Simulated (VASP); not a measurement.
Set up this calculation in VASP 6.6.1, as the native input.

| Item | Value |
| --- | --- |
| Task | single point |
| Functional | HSE06 |
| Potentials or basis | VASP PAW PBE potentials, release 64 (C) |
| Cutoff | 520 eV |
| k mesh | 8 × 8 × 8 |
| Occupations | gaussian, width 0.02 eV |
| Spin | no spin polarisation |
| Dipole correction | no |
| Grid for exact exchange (PRECFOCK) | Normal |
| Further INCAR settings | ALGO = Normal; EDIFF = 1e-06; NBANDS = 11 |
| Share of exact exchange | 0.25 |
| Screening parameter | 0.2079 1/Å |

Crystal: C.

```
C
1.0
     0.00000    1.80751    1.80751
     1.80751    0.00000    1.80751
     1.80751    1.80751    0.00000
C
2
Direct
  0.00000 0.00000 0.00000
  0.25000 0.25000 0.25000
```

These files were run (other wordings do the same):

POSCAR

```
C
1.0
    0.0000000000      1.8075149919      1.8075149919
    1.8075149919      0.0000000000      1.8075149919
    1.8075149919      1.8075149919      0.0000000000
C
2
Direct
    0.0000000000      0.0000000000      0.0000000000
    0.2500000000      0.2500000000      0.2500000000
```

INCAR.step1

```
SYSTEM = C
PREC     = Accurate       ! precision mode
ENCUT    = 520            ! plane-wave cutoff, eV
EDIFF    = 1E-5           ! SCF threshold, eV
ISMEAR   = 0              ! smearing method
SIGMA    = 0.02           ! smearing width, eV
LREAL    = .False.        ! projectors in reciprocal space
LASPH    = .True.         ! aspherical terms in the spheres
NELM     = 100            ! most SCF steps
ALGO     = Normal         ! electronic algorithm
ISIF     = 2              ! what is computed and relaxed
LWAVE    = .True.         ! write WAVECAR
LCHARG   = .False.        ! write CHGCAR
NBANDS   = 11             ! bands
GGA      = PE             ! functional
```

INCAR.step2

```
SYSTEM = C
PREC     = Accurate       ! precision mode
ENCUT    = 520            ! plane-wave cutoff, eV
EDIFF    = 1E-6           ! SCF threshold, eV
ISMEAR   = 0              ! smearing method
SIGMA    = 0.02           ! smearing width, eV
LREAL    = .False.        ! projectors in reciprocal space
LASPH    = .True.         ! aspherical terms in the spheres
NELM     = 100            ! most SCF steps
ALGO     = Normal         ! electronic algorithm
ISIF     = 2              ! what is computed and relaxed
LWAVE    = .False.        ! write WAVECAR
LCHARG   = .False.        ! write CHGCAR
GGA      = PE             ! functional
LHFCALC  = .True.         ! exact exchange
HFSCREEN = 0.2079         ! screening, 1/A
PRECFOCK = Normal       
NBANDS   = 11             ! bands
ISTART   = 1
```

KPOINTS

```
Automatic mesh
0
Gamma
  8 8 8
  0 0 0
```

Potentials or basis: VASP PAW PBE potentials, release 64 (C).

The run is started by

```console
$ cat potpaw_PBE.64/C/POTCAR > POTCAR
$ cp INCAR.step1 INCAR
$ mpirun -np 1 vasp_std > vasp.out
$ cp INCAR.step2 INCAR
$ mpirun -np 1 vasp_std > vasp.out
```

It gave:

The pressure is -24.0 GPa and the band gap on the k mesh is 5.18 eV (least direct gap 6.85 eV).

Caveat: the cell stands under tension; the PAW data sets were made with another functional, which shifts forces and pressure a little.

Wall time 13 min on 1 thread of Intel Xeon 8481C, with other jobs on the host, peak memory 0.22 GiB.
